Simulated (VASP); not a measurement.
# MgReP3: single point with PBE

MgReP3:

```
Mg Re P
1.0
     2.36676   -2.36703    0.00000
     2.36676    2.36703    0.00000
     0.00000    0.00000    9.74338
Mg Re P
1 1 3
Direct
  0.00000 0.00000 0.00000
  0.00000 0.00000 0.50000
  0.50000 0.50000 0.00000
  0.00000 0.00000 0.27310
  0.00000 0.00000 0.72690
```

The cell was generated, and may not be a known phase.

```yaml
Program: VASP 6.6.1
Task: single point
Functional: PBE
Potentials_or_basis: VASP PAW PBE potentials, release 64 (Mg, Re, P)
Cutoff: 600 eV
k_mesh: 4 × 4 × 3
Occupations: gaussian, width 0.2 eV
Spin: no spin polarisation
```

| Property | Result |
| --- | --- |
| Pressure | 0.1 GPa |
| Largest force | 0.052 eV/Å |
| Band gap on the k mesh | zero (bands 12 and 13 overlap by 1.69 eV) |

Forces in eV/Å, atoms in the order of the input:
```
Mg   0.000  0.000  0.000
Re   0.000  0.000  0.000
P    0.000  0.000  0.000
P    0.000  0.000 -0.052
P    0.000  0.000  0.052
```

Stress tensor (GPa, compression positive):
```
0.02 0.00 0.00
0.00 0.01 0.00
0.00 0.00 0.32
```

Levels at points of the mesh, in eV from the Fermi level:
```
           k point  band 9  band 10  band 11  band 12  band 13  band 14  band 15  band 16
(0.00, 0.00, 0.00)   -1.21    -0.20    -0.20     0.87     0.99     1.66     1.66     3.02
(0.50, 0.00, 0.00)   -1.56    -1.44    -0.95     0.06     0.58     1.70     1.93     2.37
(0.50, 0.50, 0.00)   -1.72    -1.67    -1.67    -0.41    -0.14     0.60     0.60     1.76
```

Run time: 64 s on 1 thread of Intel Xeon 8481C, on a shared host, peak memory 0.25 GiB.

Caveat: the k points lie up to 0.47 Å⁻¹ apart, too coarse for converged energies and pressures of a metal; spin-orbit coupling is left out, which moves the levels of the heavy elements.
